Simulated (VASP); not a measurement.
# Co (Fmmm) in VASP: single point with PBE

Aim: the single point of Co with PBE.

All numbers are computed with VASP 6.6.1; they aren't measurements. Logs are shortened: lines on timing, memory, paths and dates and some standing lists are left out, and cuts for length are marked.

## (1) The cell of the first run

The typed cell holds 2 atoms: a = 2.493 Å, b = 2.493 Å, c = 3.516 Å, α = 90.00°, β = 90.00°, γ = 90.10°.

This isn't the form of Co at room conditions, which is hcp.

## (2) Single point, PBE, collinear spin, ferromagnetic start

Contents of INCAR:

```
PREC = Accurate
ENCUT = 520
EDIFF = 1E-7
ISMEAR = 0
SIGMA = 0.1
LREAL = False
LASPH = True
NELM = 150
ALGO = Fast
ISIF = 2
LWAVE = False
LCHARG = False
ISPIN = 2
MAGMOM = 2.33 2.33
LORBIT = 11
LMAXMIX = 4
GGA = PE
NBANDS = 20
```

Contents of KPOINTS:

```
regular mesh
0
Gamma
  8 8 4
```

Contents of POSCAR:

```
Co
1.0
    1.7615432964     -1.7646753691      0.0000000000
    1.7615432964      1.7646753691      0.0000000000
    0.0000000000      0.0000000000      3.5157396046
Co
2
Direct
    0.7500002337      0.2499997663      0.2500000000
    0.2499997663      0.7500002337      0.7500000000
```

Potentials or basis: VASP PAW PBE potentials, release 64 (Co).

Run with:

```
$ cat potpaw_PBE.64/Co/POTCAR > POTCAR
$ mpirun -np 1 vasp_std > vasp.out
```

OUTCAR:

```text
PREC = Accurate
   ENCUT = 520
   EDIFF = 1E-7
   ISMEAR = 0
   LREAL = False
   LASPH = True
   NELM = 150
   ISIF = 2
   ISPIN = 2
   LORBIT = 11
   GGA = PE

 ion  position               nearest neighbor table
   1  0.750  0.250  0.250-   2 2.49   2 2.49   2 2.49   2 2.49   2 2.49   2 2.49   2 2.49   2 2.49

   2  0.250  0.750  0.750-   1 2.49   1 2.49   1 2.49   1 2.49   1 2.49   1 2.49   1 2.49   1 2.49

  LATTYP: Found a base centered orthorhombic cell.
 ALAT       =     3.5230865928
 B/A-ratio  =     1.0017780277
 C/A-ratio  =     0.9979146161

  Lattice vectors:

 A1 = (   1.7615432964,  -1.7646753691,   0.0000000000)
 A2 = (   1.7615432964,   1.7646753691,   0.0000000000)
 A3 = (   0.0000000000,   0.0000000000,   3.5157396046)

Analysis of symmetry for initial positions (statically):
=====================================================================
 Subroutine PRICEL returns following result:

  LATTYP: Found a face centered orthorhombic cell.
 ALAT       =     3.5157396046
 B/A-ratio  =     1.0020897419
 C/A-ratio  =     1.0038724235
[... 12 lines left out ...]
 Subroutine GETGRP returns: Found  8 space group operations
 (whereof  4 operations were pure point group operations)
 out of a pool of  8 trial point group operations.

The static configuration has the point symmetry C_2h.
 The point group associated with its full space group is D_2h.

Analysis of symmetry for dynamics (positions and initial velocities):
=====================================================================
 Subroutine PRICEL returns following result:

  LATTYP: Found a face centered orthorhombic cell.
 ALAT       =     3.5157396046
 B/A-ratio  =     1.0020897419
 C/A-ratio  =     1.0038724235
[... 12 lines left out ...]
 Subroutine GETGRP returns: Found  8 space group operations
 (whereof  4 operations were pure point group operations)
 out of a pool of  8 trial point group operations.

The dynamic configuration has the point symmetry C_2h.
 The point group associated with its full space group is D_2h.

Analysis of structural, dynamic, and magnetic symmetry:
=====================================================================
 Subroutine PRICEL returns following result:

  LATTYP: Found a face centered orthorhombic cell.
 ALAT       =     3.5157396046
 B/A-ratio  =     1.0020897419
 C/A-ratio  =     1.0038724235
[... 12 lines left out ...]
 Subroutine GETGRP returns: Found  8 space group operations
 (whereof  4 operations were pure point group operations)
 out of a pool of  8 trial point group operations.

The overall configuration has the point symmetry C_2h.
 The point group associated with its full space group is D_2h.

 Subroutine INISYM returns: Found  8 space group operations
 (whereof  4 operations are pure point group operations),
 and found     2 'primitive' translations

----------------------------------------------------------------------------------------

                                     Primitive cell

  volume of cell :      10.9289

  direct lattice vectors                    reciprocal lattice vectors
     1.761543296  1.764675369  0.000000000     0.283842281  0.283337968 -0.284435172
     0.000000000  1.764677019  1.757869802    -0.283841750  0.283337968  0.284435172
     1.761543296 -0.000001650  1.757869802     0.283841750 -0.283337968  0.284435172

  length of vectors
     2.493414114  2.490821395  2.488602224     0.491681006  0.491680700  0.491680700

  position of ions in fractional coordinates (direct lattice)
     0.000000467  0.500000467  0.999999533

  ion indices of the primitive-cell ions
   primitive index   ion index
                 1           1

----------------------------------------------------------------------------------------

 KPOINTS: regular mesh

Automatic generation of k-mesh.
 Grid dimensions read from file:
 generate k-points for:    8    8    4

 Generating k-lattice:

  Cartesian coordinates                     Fractional coordinates (reciprocal lattice)
     0.035480252 -0.035417279  0.000000000     0.125000000  0.000000000  0.000000000
     0.035480252  0.035417279  0.000000000     0.000000000  0.125000000  0.000000000
     0.000000000  0.000000000  0.071108793     0.000000000  0.000000000  0.250000000

  Length of vectors
     0.050132145  0.050132145  0.071108793

  Shift w.r.t. Gamma in fractional coordinates (k-lattice)
     0.000000000  0.000000000  0.000000000

 Subroutine IBZKPT returns following result:
 ===========================================

 Found     63 irreducible k-points:

 Following reciprocal coordinates:
            Coordinates               Weight
  0.000000  0.000000  0.000000      1.000000
  0.125000  0.000000  0.000000      4.000000
  0.250000  0.000000  0.000000      4.000000
  0.375000  0.000000  0.000000      4.000000
  0.500000  0.000000  0.000000      2.000000
  0.125000  0.125000  0.000000      2.000000
[... 16 lines left out ...]
  0.125000  0.000000  0.250000      8.000000
  0.250000  0.000000  0.250000      8.000000
 [... further k-points ...]
   k-points           NKPTS =     63   k-points in BZ     NKDIM =     63   number of bands    NBANDS=     20
   number of dos      NEDOS =    301   number of ions     NIONS =      2
   total plane-waves  NPLWV =  11200
   dimension x,y,z NGX =    20 NGY =   20 NGZ =   28
   dimension x,y,z NGXF=    40 NGYF=   40 NGZF=   56
   ions per type =               2
   NGX,Y,Z   is equivalent  to a cutoff of  13.33, 13.33, 13.24 a.u.
   NGXF,Y,Z  is equivalent  to a cutoff of  26.67, 26.67, 26.48 a.u.
 SYSTEM =  unknown system
   PREC   = accura    normal or accurate (medium, high low for compatibility)
   ISTART =      0    job   : 0-new  1-cont  2-samecut
   ICHARG =      2    charge: 1-file 2-atom 10-const
   ISPIN  =      2    spin polarized calculation?
   LNONCOLLINEAR =      F non collinear calculations
   LSORBIT =      F    spin-orbit coupling
   LASPH  =      T    aspherical Exc in radial PAW
   ENCUT  =  520.0 eV  38.22 Ry    6.18 a.u.   4.64  4.64  6.54*2*pi/ulx,y,z
   NELM   =    150;   NELMIN=  2; NELMDL= -5     # of ELM steps
   EDIFF  = 0.1E-06   stopping-criterion for ELM
   LREAL  =      F    real-space projection
   EDIFFG = 0.1E-05   stopping-criterion for IOM
   NSW    =      0    number of steps for IOM
   IBRION =     -1    ionic relax: 0-MD 1-quasi-New 2-CG
   NFREE  =      0    steps in history (QN), initial steepest desc. (CG)
   ISIF   =      2    stress and relaxation
   ISYM   =      2    0-nonsym 1-usesym 2-fastsym
   POTIM  = 0.5000    time-step for ionic-motion
   TEBEG  =    0.0;   TEEND  =   0.0 temperature during run
   PSTRESS=    0.0 pullay stress
   NELECT =      18.0000    total number of electrons
   NUPDOWN=      -1.0000    fix difference up-down
   EMIN   =  10.00;   EMAX   =-10.00  energy-range for DOS
   EFERMI =   0.00;   METHOD = LEGACY
   ISMEAR =     0;   SIGMA  =   0.10  broadening in eV -4-tet -1-fermi 0-gaus
   EFERMI_NEDOS =   21; number of points for ismear=-14 and -15
   IALGO  =     68    algorithm
   IMIX   =      4    mixing-type and parameters
     AMIX     =   0.40;   BMIX     =  1.00
     AMIX_MAG =   1.60;   BMIX_MAG =  1.00
  volume/ion in A,a.u.               =      10.93        73.75
  Fermi-wavevector in a.u.,A,eV,Ry     =   1.534490  2.899766 32.037087  2.354659
  Thomas-Fermi vector in A             =   2.641411
   LORBIT       =     11    0 simple, 1 ext, 2 COOP (PROOUT), +10 PAW based schemes
   GGA     = PE    functional components
   LHFCALC =     F    Hartree Fock is set to
   AEXX    =    0.0000 exact exchange contribution
   IVDW    =     0    specifies the selected vdW correction
   LEPSILON=     F    determine dielectric tensor
   LRPA    =     F    only Hartree local field effects (RPA)
 spin polarized calculation
 RMM-DIIS sequential band-by-band and
 Gauss-broadening in eV      SIGMA  =   0.10
  energy-cutoff  :      520.00
  volume of cell :       21.86
 maximum number of plane-waves:       606
   NGX =  9   NGY =  9   NGZ = 13

 number of electron      17.9999979 magnetization       3.3261100

 Free energy of the ion-electron system (eV)
  ---------------------------------------------------
  ext. energy  EPLUGINS =         0.00000000
  ---------------------------------------------------
  free energy    TOTEN  =       -14.04365337 eV

  energy without entropy =      -14.02860666  energy(sigma->0) =      -14.03613002

 E-fermi :  10.2513     XC(G=0): -13.3631

 val. band max:       10.2448251218   @ k =   0.3750   0.0000   0.0000
 cond. band min:      10.2618723604   @ k =   0.0000   0.0000   0.2500
 fundamental gap:      0.0170472386
 Fermi energy:        10.2513097996

 spin component 1

 k-point     1 :       0.0000    0.0000    0.0000
  band No.  band energies     occupation
      1       1.2635      1.00000
      2       4.9665      1.00000
      3       5.6189      1.00000
      4       7.5270      1.00000
      5       7.5379      1.00000
      6       7.5524      1.00000
[... 541 lines left out ...]
     19      35.6835      0.00000
     20      35.7288      0.00000

 [... further k-points ...]

 spin component 2

 k-point     1 :       0.0000    0.0000    0.0000
  band No.  band energies     occupation
      1       1.3069      1.00000
      2       6.2048      1.00000
      3       6.8840      1.00000
      4       9.0912      1.00000
      5       9.1063      1.00000
      6       9.1266      1.00000
[... 541 lines left out ...]
     19      36.0556      0.00000
     20      36.1045      0.00000

 [... further k-points ...]

------------------------ aborting loop because EDIFF is reached ----------------------------------------

  FORCE on cell =-STRESS in cart. coord.  units (eV):
  Direction    XX          YY          ZZ          XY          YZ          ZX
  --------------------------------------------------------------------------------------
  -------------------------------------------------------------------------------------
  Total       -0.1223311     -0.1492812     -0.1073195      0.0000000     -0.0000000      0.0000000
  in kB       -8.9669024    -10.9423531     -7.8665544      0.0000000     -0.0000000      0.0000000
  external PRESSURE =      -9.2586033 kB  Pullay stress =       0.0000000 kB

 VOLUME and BASIS-vectors are now :
 -----------------------------------------------------------------------------
  energy-cutoff  :      520.00
  volume of cell :       21.86
      direct lattice vectors                 reciprocal lattice vectors
     1.761543296 -1.764675369  0.000000000     0.283842016 -0.283338232  0.000000000
     1.761543296  1.764675369  0.000000000     0.283842016  0.283338232  0.000000000
     0.000000000  0.000000000  3.515739605     0.000000000  0.000000000  0.284435172

 POSITION                                       TOTAL-FORCE (eV/Angst)
 -----------------------------------------------------------------------------------
      1.76154     -0.88234      0.87893        -0.000000     -0.000000      0.000000
      1.76154      0.88234      2.63680         0.000000      0.000000      0.000000
 -----------------------------------------------------------------------------------
    total drift:                                0.000016     -0.000000      0.000021

  FREE ENERGIE OF THE ION-ELECTRON SYSTEM (eV)
  ---------------------------------------------------
  free  energy   TOTEN  =       -14.0436533738 eV

  energy  without entropy=      -14.0286066607  energy(sigma->0) =      -14.03613002

 total charge

# of ion       s       p       d       tot
------------------------------------------
    1        0.487   0.520   7.250   8.257
    2        0.487   0.520   7.250   8.257
--------------------------------------------------
tot          0.973   1.040  14.500  16.513

 magnetization (x)

# of ion       s       p       d       tot
------------------------------------------
    1       -0.011  -0.041   1.729   1.677
    2       -0.011  -0.041   1.729   1.677
--------------------------------------------------
tot         -0.022  -0.081   3.457   3.355
```

Run time: 33 s. Hardware: 1 thread of AMD EPYC 9R45 (Zen 5), shared host; peak memory 0.13 GiB.

What came out:

- Free energy: -14.0437 eV
- Pressure: -0.9 GPa
- Net moment: 3.33 μB per cell
- Site moments: Co +1.68 μB
- Valence electrons inside the program's atomic spheres: Co 8.26

Caveat: the k points lie up to 0.45 Å⁻¹ apart.
